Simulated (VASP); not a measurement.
A run of VASP 6.6.1 is set up as follows.

File INCAR:

```
  PREC = Accurate
  ENCUT = 500
  EDIFF = 1E-7
  ISMEAR = 0
  SIGMA = 0.1
  LREAL = False
  LASPH = True
  NELM = 120
  ALGO = Normal
  ISIF = 3
  LWAVE = False
  LCHARG = False
  GGA = PE
  IVDW = 12
  IBRION = 2
  NSW = 100
  EDIFFG = -0.005
  GGA_COMPAT = False
  NELMIN = 4
```

Contents of KPOINTS:

```
Automatic mesh
0
Gamma
  10 10 10
```

Contents of POSCAR:

```
Cs
1.0
   -3.1284650614      3.1284650614      3.1284650614
    3.1284650614     -3.1284650614      3.1284650614
    3.1284650614      3.1284650614     -3.1284650614
Cs
1
Direct
    0.0000000000      0.0000000000      0.0000000000
```

Potentials or basis: VASP PAW PBE potentials, release 64 (Cs_sv).

Launch:

```sh
$ cat potpaw_PBE.64/Cs_sv/POTCAR > POTCAR
$ mpirun -np 1 vasp_std > vasp.out
```

Predict the dispersion energy per atom.

-0.093 eV.

Predict the space group after relaxing (to 0.1 Å).

Im-3m (No. 229).

The path:
```csv
step,energy change (eV),largest force (eV/Å),pressure (GPa),volume (Å³)
1,0.0000,0.0000,-0.20,122.48
2,-0.0030,0.0000,-0.16,119.84
3,-0.0080,0.0000,-0.04,112.15
4,-0.0083,0.0000,0.00,109.61
```

Cost: the PBE+D3(BJ) cell relaxation behind this took 1.8 min on one MPI rank of Intel Xeon 8481C. The host was shared, so the time is rough.
